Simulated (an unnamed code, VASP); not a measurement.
## NbIn2Se3 in VASP and in the unnamed code

```xyz
6
Lattice="3.6819 0.0000 0.0000 -1.8409 3.1886 0.0000 0.0000 0.0000 12.9058" Properties=species:S:1:pos:R:3 pbc="T T T"
Nb    0.0000    0.0000    6.4529
In    0.0000    2.1257    1.9463
In    1.8409    1.0629   10.9594
Se    0.0000    2.1257    8.0401
Se    1.8409    1.0629    4.8657
Se    0.0000    0.0000    0.0000
```

Alike in both runs: task relaxation of cell and atoms; functional PBE; k mesh 12 × 12 × 4; occupations gaussian, width 0.1 eV; no spin polarisation.

|  | VASP | unnamed code |
| --- | --- | --- |
| version | VASP 6.6.1 | unnamed code |
| potentials or method | VASP PAW PBE potentials, release 64 (Nb_sv, In_d, Se) | scalar-relativistic, plane waves, PAW |
| plane-wave cutoff (eV) | 600 | 420 |
| valence electrons in the cell | 57 | 87 |

```csv
,VASP,unnamed code,unnamed code less VASP
"gap on the k mesh at the Fermi level, each at its own relaxed structure (eV)",none,none,-
relaxed volume (Å³/atom),26.08,26.43,+0.350
relaxed length of the cell vector where the two differ most in proportion (Å),13.480,13.731,+0.2514
```

A gap of «none» marks a metal or a gap that the smearing closes. VASP's potentials hold 57 valence electrons a cell and the unnamed code's 87, so a difference there can come from the potentials and not from the codes.

How long it took:

|  | VASP | unnamed code |
| --- | --- | --- |
| wall time | not given | 191 s |
| run on | 1 core | 1 thread |
| processor | Intel Xeon 8259CL | Intel Xeon 6975P-C (Granite Rapids) |
| launch command | `mpirun -np 1 vasp_std > vasp.out` | `dft run input.yaml --threads 1 --pin off --max-ram 2560MiB --backend cpu --events-out ev --progress --plain --runs-dir out` |

Each time is that of a single run on a host shared with other jobs, which can slow it. The unnamed code's time covers its whole relaxation, of 10 steps. The unnamed code was a development build. These times show the scale of the cost.
